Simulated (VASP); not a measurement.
A run of VASP 6.6.1 is set up as follows.

INCAR

```
PREC = Accurate ; ENCUT = 500
EDIFF = 1E-6 ; ISMEAR = 0
SIGMA = 0.02 ; LREAL = F
LASPH = T ; NELM = 120
ALGO = Normal ; ISIF = 2
LWAVE = F ; LCHARG = T
GGA = PE ; LELF = T
LVHAR = T ; NBANDS = 16
GGA_COMPAT = F
```

File KPOINTS:

```
Automatic mesh
0
Gamma
  12 12 12
```

POSCAR

```
GaAs
1.0
    0.0000000000      2.9021659191      2.9021659191
    2.9021659191      0.0000000000      2.9021659191
    2.9021659191      2.9021659191      0.0000000000
Ga As
1 1
Direct
    0.0000000000      0.0000000000      0.0000000000
    0.2500000000      0.2500000000      0.2500000000
```

Potentials or basis: VASP PAW PBE potentials, release 64 (Ga_d, As).

The run is started by

```sh
$ cat potpaw_PBE.64/Ga_d/POTCAR potpaw_PBE.64/As/POTCAR > POTCAR
$ mpirun -np 1 vasp_std > vasp.out
```

Problem. Predict the pressure.

Solution. -1.6 GPa.

Problem. Estimate the band gap on the k mesh.

Solution. Zero (filled and empty bands touch).

Caveat: semilocal functionals underestimate gaps, and a narrow one can read as zero.

Cost: the PBE single point behind this (2 atoms in its input) took 38 s (wall time) on one MPI rank of Intel Xeon 8481C. The host was shared with other jobs, which can slow a run.
